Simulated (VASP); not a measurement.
# Rb (P-6m2) in VASP: single point with PBE

Aim: the single point of Rb with PBE.

Everything below comes from runs of VASP 6.6.1. Logs are shortened: lines on timing, memory, paths and dates and some standing lists are left out, and cuts for length are marked.

### 1 The cell of the first run

Symmetry: P-6m2, No. 187, hexagonal system. Conventional cell: a = 5.057 Å, b = 5.057 Å, c = 24.724 Å, α = 90.00°, β = 90.00°, γ = 120.00°.

### 2 Single point, PBE

INCAR

```
SYSTEM = Rb
ALGO = Fast
EDIFF = 1E-7
ENCUT = 520
GGA = PE
ISIF = 2
ISMEAR = 0
LASPH = .TRUE.
LCHARG = .FALSE.
LREAL = .FALSE.
LWAVE = .FALSE.
NBANDS = 36
NELM = 60
PREC = Accurate
SIGMA = 0.1
```

KPOINTS

```
k-points
0
G
  12 12 2
  0 0 0
```

POSCAR

```
Rb
1.0
    5.0572382096      0.0000000000      0.0000000000
   -2.5286191048      4.3796967625      0.0000000000
    0.0000000000      0.0000000000     24.7242126770
Rb
6
Direct
    0.0000000000      0.0000000000      0.0000000000
    0.3333333333      0.6666666667      0.1666666667
    0.6666666667      0.3333333333      0.3333333333
    0.3333333333      0.6666666667      0.5000000000
    0.6666666667      0.3333333333      0.6666666667
    0.3333333333      0.6666666667      0.8333333333
```

Potentials or basis: VASP PAW PBE potentials, release 64 (Rb_sv).

On the command line:

```console
$ cat potpaw_PBE.64/Rb_sv/POTCAR > POTCAR
$ mpirun -np 1 vasp_std > vasp.out
```

OUTCAR:

```text
SYSTEM = Rb
   EDIFF = 1E-7
   ENCUT = 520
   GGA = PE
   ISIF = 2
   ISMEAR = 0
   LASPH = .TRUE.
   LREAL = .FALSE.
   NELM = 60
   PREC = Accurate

 ion  position               nearest neighbor table
   1  0.000  0.000  0.000-   2 5.05   6 5.05   2 5.05   6 5.05   2 5.05   6 5.05
   2  0.333  0.667  0.167-   3 5.05   3 5.05   3 5.05   1 5.05   1 5.05   1 5.05
   3  0.667  0.333  0.333-   2 5.05   2 5.05   2 5.05   4 5.05   4 5.05   4 5.05
   4  0.333  0.667  0.500-   3 5.05   5 5.05   3 5.05   5 5.05   3 5.05   5 5.05
   5  0.667  0.333  0.667-   6 5.05   6 5.05   6 5.05   4 5.05   4 5.05   4 5.05
   6  0.333  0.667  0.833-   5 5.05   5 5.05   5 5.05   1 5.05   1 5.05   1 5.05

  LATTYP: Found a hexagonal cell.
 ALAT       =     5.0572382096
 C/A-ratio  =     4.8888764287

  Lattice vectors:

 A1 = (   5.0572382096,   0.0000000000,   0.0000000000)
 A2 = (  -2.5286191048,   4.3796967625,   0.0000000000)
 A3 = (   0.0000000000,   0.0000000000,  24.7242126770)

Analysis of symmetry for initial positions (statically):
=====================================================================
 Subroutine PRICEL returns:
 Original cell was already a primitive cell.

 Routine SETGRP: Setting up the symmetry group for a
 hexagonal supercell.

 Subroutine GETGRP returns: Found 12 space group operations
 (whereof 12 operations were pure point group operations)
 out of a pool of 24 trial point group operations.

The static configuration has the point symmetry D_3h.

Analysis of symmetry for dynamics (positions and initial velocities):
=====================================================================
 Subroutine PRICEL returns:
 Original cell was already a primitive cell.

 Routine SETGRP: Setting up the symmetry group for a
 hexagonal supercell.

 Subroutine GETGRP returns: Found 12 space group operations
 (whereof 12 operations were pure point group operations)
 out of a pool of 24 trial point group operations.

The dynamic configuration has the point symmetry D_3h.

 Subroutine INISYM returns: Found 12 space group operations
 (whereof 12 operations are pure point group operations),
 and found     1 'primitive' translations

----------------------------------------------------------------------------------------

                                     Primitive cell

  volume of cell :     547.6208

  direct lattice vectors                    reciprocal lattice vectors
     5.057238210  0.000000000  0.000000000     0.197736385  0.114163155  0.000000000
    -2.528619105  4.379696763  0.000000000     0.000000000  0.228326310  0.000000000
     0.000000000  0.000000000 24.724212677     0.000000000  0.000000000  0.040446182

  length of vectors
     5.057238210  5.057238210 24.724212677     0.228326310  0.228326310  0.040446182

  position of ions in fractional coordinates (direct lattice)
     0.000000000  0.000000000  0.000000000
     0.333333333  0.666666667  0.166666667
     0.666666667  0.333333333  0.333333333
     0.333333333  0.666666667  0.500000000
     0.666666667  0.333333333  0.666666667
     0.333333333  0.666666667  0.833333333

  ion indices of the primitive-cell ions
   primitive index   ion index
                 1           1
                 2           2
                 3           3
                 4           4
                 5           5
                 6           6

----------------------------------------------------------------------------------------

 KPOINTS: k-points

Automatic generation of k-mesh.
 Grid dimensions read from file:
 generate k-points for:   12   12    2

 Generating k-lattice:

  Cartesian coordinates                     Fractional coordinates (reciprocal lattice)
     0.016478032  0.009513596  0.000000000     0.083333333  0.000000000  0.000000000
     0.000000000  0.019027192  0.000000000     0.000000000  0.083333333  0.000000000
     0.000000000  0.000000000  0.020223091     0.000000000  0.000000000  0.500000000

  Length of vectors
     0.019027192  0.019027192  0.020223091

  Shift w.r.t. Gamma in fractional coordinates (k-lattice)
     0.000000000  0.000000000  0.000000000

 Subroutine IBZKPT returns following result:
 ===========================================

 Found     38 irreducible k-points:

 Following reciprocal coordinates:
            Coordinates               Weight
  0.000000  0.000000  0.000000      1.000000
  0.083333  0.000000  0.000000      6.000000
  0.166667  0.000000  0.000000      6.000000
  0.250000  0.000000  0.000000      6.000000
  0.333333  0.000000  0.000000      6.000000
  0.416667  0.000000  0.000000      6.000000
[... 16 lines left out ...]
  0.250000  0.000000  0.500000      6.000000
  0.333333  0.000000  0.500000      6.000000
 [... further k-points ...]
   k-points           NKPTS =     38   k-points in BZ     NKDIM =     38   number of bands    NBANDS=     36
   number of dos      NEDOS =    301   number of ions     NIONS =      6
   total plane-waves  NPLWV = 307200
   dimension x,y,z NGX =    40 NGY =   40 NGZ =  192
   dimension x,y,z NGXF=    80 NGYF=   80 NGZF=  384
   ions per type =               6
   NGX,Y,Z   is equivalent  to a cutoff of  13.15, 13.15, 12.91 a.u.
   NGXF,Y,Z  is equivalent  to a cutoff of  26.30, 26.30, 25.82 a.u.
 SYSTEM =  Rb
   PREC   = accura    normal or accurate (medium, high low for compatibility)
   ISTART =      0    job   : 0-new  1-cont  2-samecut
   ICHARG =      2    charge: 1-file 2-atom 10-const
   ISPIN  =      1    spin polarized calculation?
   LNONCOLLINEAR =      F non collinear calculations
   LSORBIT =      F    spin-orbit coupling
   LASPH  =      T    aspherical Exc in radial PAW
   ENCUT  =  520.0 eV  38.22 Ry    6.18 a.u.   9.40  9.40 45.97*2*pi/ulx,y,z
   NELM   =     60;   NELMIN=  2; NELMDL= -5     # of ELM steps
   EDIFF  = 0.1E-06   stopping-criterion for ELM
   LREAL  =      F    real-space projection
   EDIFFG = 0.1E-05   stopping-criterion for IOM
   NSW    =      0    number of steps for IOM
   IBRION =     -1    ionic relax: 0-MD 1-quasi-New 2-CG
   NFREE  =      0    steps in history (QN), initial steepest desc. (CG)
   ISIF   =      2    stress and relaxation
   ISYM   =      2    0-nonsym 1-usesym 2-fastsym
   POTIM  = 0.5000    time-step for ionic-motion
   TEBEG  =    0.0;   TEEND  =   0.0 temperature during run
   PSTRESS=    0.0 pullay stress
   NELECT =      54.0000    total number of electrons
   NUPDOWN=      -1.0000    fix difference up-down
   EMIN   =  10.00;   EMAX   =-10.00  energy-range for DOS
   EFERMI =   0.00;   METHOD = LEGACY
   ISMEAR =     0;   SIGMA  =   0.10  broadening in eV -4-tet -1-fermi 0-gaus
   EFERMI_NEDOS =   21; number of points for ismear=-14 and -15
   IALGO  =     68    algorithm
   IMIX   =      4    mixing-type and parameters
     AMIX     =   0.40;   BMIX     =  1.00
     AMIX_MAG =   1.60;   BMIX_MAG =  1.00
  volume/ion in A,a.u.               =      91.27       615.92
  Fermi-wavevector in a.u.,A,eV,Ry     =   0.756333  1.429261  7.783062  0.572039
  Thomas-Fermi vector in A             =   1.854429
   LORBIT       =      0    0 simple, 1 ext, 2 COOP (PROOUT), +10 PAW based schemes
   GGA     = PE    functional components
   LHFCALC =     F    Hartree Fock is set to
   AEXX    =    0.0000 exact exchange contribution
   IVDW    =     0    specifies the selected vdW correction
   LEPSILON=     F    determine dielectric tensor
   LRPA    =     F    only Hartree local field effects (RPA)
 non-spin polarized calculation
 RMM-DIIS sequential band-by-band and
 Gauss-broadening in eV      SIGMA  =   0.10
  energy-cutoff  :      520.00
  volume of cell :      547.62
 maximum number of plane-waves:     14822
 NGX is ok and might be reduce to    40

 number of electron      53.9999999 magnetization

 Free energy of the ion-electron system (eV)
  ---------------------------------------------------
  ext. energy  EPLUGINS =         0.00000000
  ---------------------------------------------------
  free energy    TOTEN  =        -5.63805716 eV

  energy without entropy =       -5.61111879  energy(sigma->0) =       -5.62458798

 E-fermi :  -0.0112     XC(G=0):  -5.4582

 val. band max:       -0.0283466941   @ k =   0.1667   0.0000   0.5000
 cond. band min:      -0.0109339626   @ k =   0.3333   0.1667   0.0000
 fundamental gap:      0.0174127315
 Fermi energy:        -0.0111519639

 k-point     1 :       0.0000    0.0000    0.0000
  band No.  band energies     occupation
      1     -28.8932      2.00000
      2     -28.8920      2.00000
      3     -28.8918      2.00000
      4     -28.8902      2.00000
      5     -28.8901      2.00000
      6     -28.8888      2.00000
[... 28 lines left out ...]
     35       2.9075      0.00000
     36       3.4715      0.00000

 k-point     2 :       0.0833    0.0000    0.0000
  band No.  band energies     occupation
      1     -28.8930      2.00000
      2     -28.8919      2.00000
      3     -28.8917      2.00000
      4     -28.8900      2.00000
      5     -28.8900      2.00000
      6     -28.8887      2.00000
[... 28 lines left out ...]
     35       2.8990      0.00000
     36       3.2226      0.00000

 k-point     3 :       0.1667    0.0000    0.0000
  band No.  band energies     occupation
      1     -28.8924      2.00000
      2     -28.8913      2.00000
      3     -28.8911      2.00000
      4     -28.8897      2.00000
      5     -28.8896      2.00000
      6     -28.8884      2.00000
[... 28 lines left out ...]
     35       2.7029      0.00000
     36       2.7894      0.00000
[... 742 lines left out ...]
 k-point    23 :       0.2500    0.0000    0.5000
  band No.  band energies     occupation
      1     -28.8915      2.00000
      2     -28.8908      2.00000
      3     -28.8900      2.00000
      4     -28.8896      2.00000
      5     -28.8889      2.00000
      6     -28.8880      2.00000
[... 28 lines left out ...]
     35       2.1721      0.00000
     36       2.2759      0.00000

 k-point    24 :       0.3333    0.0000    0.5000
  band No.  band energies     occupation
      1     -28.8907      2.00000
      2     -28.8899      2.00000
      3     -28.8894      2.00000
      4     -28.8890      2.00000
      5     -28.8885      2.00000
      6     -28.8876      2.00000
[... 28 lines left out ...]
     35       1.7389      0.00000
     36       1.8362      0.00000

 [... further k-points ...]

------------------------ aborting loop because EDIFF is reached ----------------------------------------

  FORCE on cell =-STRESS in cart. coord.  units (eV):
  Direction    XX          YY          ZZ          XY          YZ          ZX
  --------------------------------------------------------------------------------------
  -------------------------------------------------------------------------------------
  Total        0.0076953      0.0076953      0.0063045      0.0000000      0.0000000      0.0000000
  in kB        0.0225143      0.0225143      0.0184452      0.0000000      0.0000000      0.0000000
  external PRESSURE =       0.0211579 kB  Pullay stress =       0.0000000 kB

 VOLUME and BASIS-vectors are now :
 -----------------------------------------------------------------------------
  energy-cutoff  :      520.00
  volume of cell :      547.62
      direct lattice vectors                 reciprocal lattice vectors
     5.057238210  0.000000000  0.000000000     0.197736385  0.114163155  0.000000000
    -2.528619105  4.379696763  0.000000000     0.000000000  0.228326310  0.000000000
     0.000000000  0.000000000 24.724212677     0.000000000  0.000000000  0.040446182

 POSITION                                       TOTAL-FORCE (eV/Angst)
 -----------------------------------------------------------------------------------
      0.00000      0.00000      0.00000        -0.000000      0.000000      0.000000
     -0.00000      2.91980      4.12070        -0.000000     -0.000000      0.000044
      2.52862      1.45990      8.24140         0.000000      0.000000      0.000348
     -0.00000      2.91980     12.36211         0.000000     -0.000000      0.000000
      2.52862      1.45990     16.48281        -0.000000      0.000000     -0.000348
     -0.00000      2.91980     20.60351        -0.000000      0.000000     -0.000044
 -----------------------------------------------------------------------------------
    total drift:                                0.000000     -0.000000     -0.000000

  FREE ENERGIE OF THE ION-ELECTRON SYSTEM (eV)
  ---------------------------------------------------
  free  energy   TOTEN  =        -5.6380571569 eV

  energy  without entropy=       -5.6111187949  energy(sigma->0) =       -5.62458798
```

It took 32 min on 1 thread of Intel Xeon Platinum 8259CL at 2.50GHz (Skylake/Cascade Lake), shared host; peak memory 0.93 GiB.

Results:

```
Free energy            : -5.6381 eV
Pressure               : 0.0 GPa
Band gap on the k mesh : zero (bands 27 and 28 overlap by 2.09 eV)
```
